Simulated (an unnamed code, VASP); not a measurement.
AlCu6 in VASP and in the unnamed code

```
Al Cu
1.0
     4.52912    0.00000    0.00000
     0.00000    4.52912    0.00000
     0.00000    0.00000    4.52912
Al Cu
1 6
Direct
  0.00000 0.00000 0.00000
  0.20168 0.50000 0.50000
  0.50000 0.50000 0.79832
  0.50000 0.50000 0.20168
  0.50000 0.20168 0.50000
  0.50000 0.79832 0.50000
  0.79832 0.50000 0.50000
```

Change from the starting cell: species swapped into the CaB6 type (Pm-3m, No. 221).

Alike in both runs: task relaxation of cell and atoms; functional PBE; k mesh 4 × 4 × 4; occupations gaussian, width 0.2 eV; no spin polarisation.

|  | VASP | unnamed code |
| --- | --- | --- |
| version | VASP 6.6.1 | unnamed code |
| potentials or method | VASP PAW PBE potentials, release 64 (Al, Cu), cutoff 600 eV | scalar-relativistic, plane waves, PAW |
| valence electrons in the cell | 69 | 117 |

VASP gave:

- gap on the k mesh at the Fermi level, each at its own relaxed structure (eV): none
- relaxed volume (Å³/atom): 25.70
- relaxed length of the cell vector where the two differ most in proportion (Å): 5.645

Task: What did the unnamed code give for the same quantities?

Result: gap on the k mesh at the Fermi level, each at its own relaxed structure (eV): none; relaxed volume (Å³/atom): 25.65; relaxed length of the cell vector where the two differ most in proportion (Å): 5.641.

A gap of «none» marks a metal or a gap that the smearing closes. VASP's potentials hold 69 valence electrons a cell and the unnamed code's 117, so a difference there can come from the potentials and not from the codes.

Noted on VASP's run: the volume moved by over 15 %.

How long it took:

- unnamed code: 36 s of wall time on 1 thread of an Intel Xeon 6975P-C (Granite Rapids), started by `dft run input.yaml --threads 1 --pin off --max-ram 2560MiB --backend cpu --events-out ev --progress --plain --runs-dir out`.

Each run was timed once on a host shared with other jobs, which can slow it. The unnamed code's time covers its whole relaxation, of 10 steps. The unnamed code was a development build. These times show the scale of the cost.
